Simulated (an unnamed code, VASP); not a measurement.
## NiH2 in VASP and in the unnamed code

File INCAR:

```
SYSTEM = NiH2
PREC     = Accurate       ! precision mode
ENCUT    = 600            ! plane-wave cutoff, eV
EDIFF    = 1E-6           ! SCF threshold, eV
ISMEAR   = 0              ! smearing method
SIGMA    = 0.1            ! smearing width, eV
LREAL    = .False.        ! projectors in reciprocal space
LASPH    = .True.         ! aspherical terms in the spheres
NELM     = 100            ! most SCF steps
ALGO     = Normal         ! electronic algorithm
ISIF     = 3              ! what is computed and relaxed
LWAVE    = .False.        ! write WAVECAR
LCHARG   = .False.        ! write CHGCAR
GGA      = PE             ! functional
IBRION   = 2              ! ionic algorithm
NSW      = 90             ! ionic steps
EDIFFG   = -0.04          ! ionic threshold
```

File KPOINTS:

```
Automatic mesh
0
Gamma
  6 6 6
  0 0 0
```

File POSCAR:

```
NiH2
1.0
    2.7989136368      0.0000000000      0.0000000000
   -1.3994568184      2.4239303125      0.0000000000
    0.0000000000      0.0000000000      3.0220828305
Ni H
1 2
Direct
    0.0000000000      0.0000000000      0.0000000000
    0.3333333333      0.6666666667      0.5000000000
    0.6666666667      0.3333333333      0.5000000000
```

Input for the unnamed code:

```yaml
crystal:
  lattice:
    - [2.7989136368, 0.0, 0.0]
    - [-1.3994568184, 2.4239303125, 0.0]
    - [0.0, 0.0, 3.0220828305]
  atoms:
    - { symbol: Ni, position: [0.0, 0.0, 0.0] }
    - { symbol: H, position: [0.3333333333, 0.6666666667, 0.5] }
    - { symbol: H, position: [0.6666666667, 0.3333333333, 0.5] }
basis:
  ecutwfc: 420
kpoints:
  mp_grid: { grid: [6, 6, 6] }
hamiltonian:
  xc: pbe
scf:
  occupations: { method: gaussian, width: 0.1 }
  lower_state_search: "off"
output:
  forces: true
  stress: true
  eigenvalues: true
relax:
  adjacent_minimum: "off"
  f_tol: 0.04
  max_steps: 70
  cell: { stress_tol: 0.4 }
```

Alike in both runs: task relaxation of cell and atoms; functional PBE; k mesh 6 × 6 × 6; occupations gaussian, width 0.1 eV; no spin polarisation.

|  | VASP | unnamed code |
| --- | --- | --- |
| version | VASP 6.6.1 | unnamed code |
| potentials or method | VASP PAW PBE potentials, release 64 (Ni, H), cutoff 600 eV | scalar-relativistic, plane waves, PAW |
| valence electrons in the cell | 12 | 20 |

|  | VASP | unnamed code | unnamed code less VASP |
| --- | --- | --- | --- |
| gap on the k mesh at the Fermi level, each at its own relaxed structure (eV) | none | none | - |
| relaxed volume (Å³/atom) | 5.28 | 5.25 | -0.021 |
| relaxed cell length with the largest relative difference (Å) | 2.703 | 2.700 | -0.0036 |

A gap of «none» marks a metal or a gap that the smearing closes. VASP's potentials hold 12 valence electrons a cell and the unnamed code's 20, so a difference there can come from the potentials and not from the codes.

The k mesh is coarse, so the values compare programs but aren't converged. Noted on VASP's run: the volume moved by over 15 %.

Cost of the runs:

|  | VASP | unnamed code |
| --- | --- | --- |
| wall time | not given | 5.1 s |
| run on | 1 core | 1 thread |
| processor | Intel Xeon 6975P-C | Arm Neoverse V2 |
| launch command | `mpirun -np 1 vasp_std > vasp.out` | `dft run input.yaml --threads 1 --pin off --max-ram 2560MiB --backend cpu --events-out ev --progress --plain --runs-dir out` |

Each time is that of a single run on a shared host, so it is rough. The unnamed code's time covers its whole relaxation, of 7 steps. The unnamed code was a development build.
